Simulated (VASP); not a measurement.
IrRh4:

```
CELL_PARAMETERS angstrom
-3.00244 3.00244 1.89891
3.00244 -3.00244 1.89891
3.00244 3.00244 -1.89891
ATOMIC_POSITIONS crystal
Ir 0.00000 0.00000 0.00000
Rh 0.80000 0.60000 0.40000
Rh 0.20000 0.40000 0.60000
Rh 0.40000 0.80000 0.20000
Rh 0.60000 0.20000 0.80000
```

```yaml
Program: VASP 6.6.1
Task: relaxation of cell and atoms
Functional: PBE
Potentials_or_basis: VASP PAW PBE potentials, release 64 (Ir, Rh_pv)
Cutoff: 600 eV
k_mesh: 6 × 6 × 6
Occupations: gaussian, width 0.1 eV
Spin: no spin polarisation
```

At the start: pressure 9.1 GPa; volume 13.69 Å³/atom.

Question: Where does the relaxation end?

Answer: Over 7 steps the energy falls by 12.1 meV/atom and the volume is 14.11 Å³/atom (+3.0 %); space group I4/m (No. 87, to 0.1 Å) before and after.

The path:
```tsv
step	energy change (eV)	largest force (eV/Å)	pressure (GPa)	volume (Å³)
1	0.0000	0.1235	9.09	68.47
2	0.2977	0.1104	-17.94	76.47
3	-0.0588	0.1104	-0.32	70.66
4	-0.0588	0.1107	-0.07	70.60
5	-0.0588	0.1108	0.10	70.56
6	-0.0602	0.0414	0.15	70.55
7	-0.0604	0.0130	0.17	70.55
```

Final structure:
```cif
data_structure
_symmetry_space_group_name_H-M 'P 1'
_symmetry_Int_Tables_number 1
_cell_length_a 4.6985
_cell_length_b 4.6985
_cell_length_c 4.6985
_cell_angle_alpha 99.583
_cell_angle_beta 99.583
_cell_angle_gamma 131.840
_cell_volume 70.55
loop_
_atom_site_label
_atom_site_type_symbol
_atom_site_fract_x
_atom_site_fract_y
_atom_site_fract_z
_atom_site_occupancy
Ir1 Ir 0.00000 0.00000 0.00000 1
Rh1 Rh 0.79919 0.60118 0.40037 1
Rh2 Rh 0.20081 0.39882 0.59963 1
Rh3 Rh 0.39882 0.79919 0.19801 1
Rh4 Rh 0.60118 0.20081 0.80200 1
```

Timing: the PBE cell relaxation behind this (5 atoms in its input) needed 43 min of wall time on one MPI rank of Intel Xeon 8259CL. Command: `mpirun -np 1 vasp_std > vasp.out`. The host was shared with other jobs.
